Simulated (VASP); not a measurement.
**MgPb2N2: single point with PBE+D3(BJ)**

Crystal: MgPb2N2.

```xyz
5
Lattice="3.3602 0.0000 0.0000 -1.6801 2.9100 0.0000 0.0000 0.0000 8.7922" Properties=species:S:1:pos:R:3 pbc="T T T"
Mg    0.0000    0.0000    0.0000
Pb    1.6801    0.9700    2.6246
Pb    0.0000    1.9400    6.1676
N     1.6801    0.9700    7.5328
N     0.0000    1.9400    1.2595
```

* Program: VASP 6.6.1
* Task: single point
* Functional: PBE
* Dispersion: D3(BJ)
* Potentials or basis: VASP PAW PBE potentials, release 64 (Mg, Pb_d, N)
* Cutoff: 600 eV
* k mesh: 6 × 6 × 2
* Occupations: gaussian, width 0.01 eV
* Spin: no spin polarisation

* Pressure: -0.5 GPa
* Largest force: 0.044 eV/Å
* Band gap on the k mesh: 0.52 eV (least direct gap 0.60 eV)
* Dispersion energy per atom: -0.318 eV

Forces in eV/Å, atoms in the order of the input:
```
Mg   0.000  0.000  0.000
Pb   0.000  0.000  0.034
Pb   0.000  0.000 -0.034
N    0.000  0.000  0.044
N    0.000  0.000 -0.044
```

Stress tensor (GPa, compression positive):
```
-0.55  0.00  0.00
 0.00 -0.55  0.00
 0.00  0.00 -0.40
```

Levels at points of the mesh, in eV from the valence-band top:
```tsv
k point	band 16	band 17	band 18	band 19	band 20	band 21	band 22	band 23	band 24	band 25
(0.00, 0.00, 0.00)	-1.17	-1.17	-0.83	-0.83	0.00	0.60	2.98	7.71	7.78	7.78
(0.50, 0.00, 0.00)	-3.52	-2.59	-2.25	-1.77	-1.47	0.87	1.26	3.93	5.09	5.57
(0.00, 0.00, 0.50)	-1.49	-1.17	-1.17	-0.83	-0.83	1.67	2.88	7.55	7.55	7.74
(0.50, 0.00, 0.50)	-3.87	-2.62	-2.22	-1.80	-1.61	0.52	2.05	3.31	5.82	6.04
```

It took 30 s on 1 thread of Intel Xeon 8481C (shared host), peak memory 0.25 GiB.

Caveat: three body term missing; spin-orbit coupling is left out, which moves the levels of the heavy elements. A k mesh can miss the band edges.
